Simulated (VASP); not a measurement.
Write the native input for VASP 6.6.1 that does the following.

- Task: single point
- Functional: LDA
- Potentials or basis: VASP PAW LDA potentials, release 64 (Li_sv, Ta_pv, O)
- Cutoff: 750 eV
- k mesh: 10 × 10 × 10
- Occupations: gaussian, width 0.02 eV
- Spin: no spin polarisation
- Dipole correction: no
- Further INCAR settings: ALGO = Normal; EDIFF = 1e-06; NBANDS = 32

The structure of Li3TaO4 lies in POSCAR:

```
Li3TaO4
1.0
   -2.0236241131      2.0236241131      4.1350234997
    2.0236241131     -2.0236241131      4.1350234997
    2.0236241131      2.0236241131     -4.1350234997
Li Ta O
3 1 4
Direct
    0.5000000000      0.5000000000      0.0000000000
    0.2500000000      0.7500000000      0.5000000000
    0.7500000000      0.2500000000      0.5000000000
    0.0000000000      0.0000000000      0.0000000000
    0.0000000000      0.5000000000      0.5000000000
    0.7688910971      0.7688910971      0.0000000000
    0.5000000000      0.0000000000      0.5000000000
    0.2311089029      0.2311089029      0.0000000000
```

The input as run:

INCAR

```
SYSTEM = Li3TaO4
PREC = Accurate
ENCUT = 750
EDIFF = 1E-6
ISMEAR = 0
SIGMA = 0.02
LREAL = .FALSE.
LASPH = .TRUE.
NELM = 120
ALGO = Normal
ISIF = 2
LWAVE = .FALSE.
LCHARG = .FALSE.
NBANDS = 32
GGA_COMPAT = .FALSE.
```

KPOINTS

```
Automatic mesh
0
G
  10 10 10
  0 0 0
```

Potentials or basis: VASP PAW LDA potentials, release 64 (Li_sv, Ta_pv, O).

Command:

```bash
$ cat potpaw_LDA.64/Li_sv/POTCAR potpaw_LDA.64/Ta_pv/POTCAR potpaw_LDA.64/O/POTCAR > POTCAR
$ mpirun -np 1 vasp_std > vasp.out
```

It gave:

```
Pressure               : 0.7 GPa
Largest force          : 0.187 eV/Å
Band gap on the k mesh : 1.44 eV (least direct gap 1.53 eV)
```

Caveat: spin-orbit coupling is left out, which moves the levels of the heavy elements.

It took 12 min on 1 thread of Oxide Virtual Turin-like Processor, with other jobs on the host, peak memory 0.45 GiB.
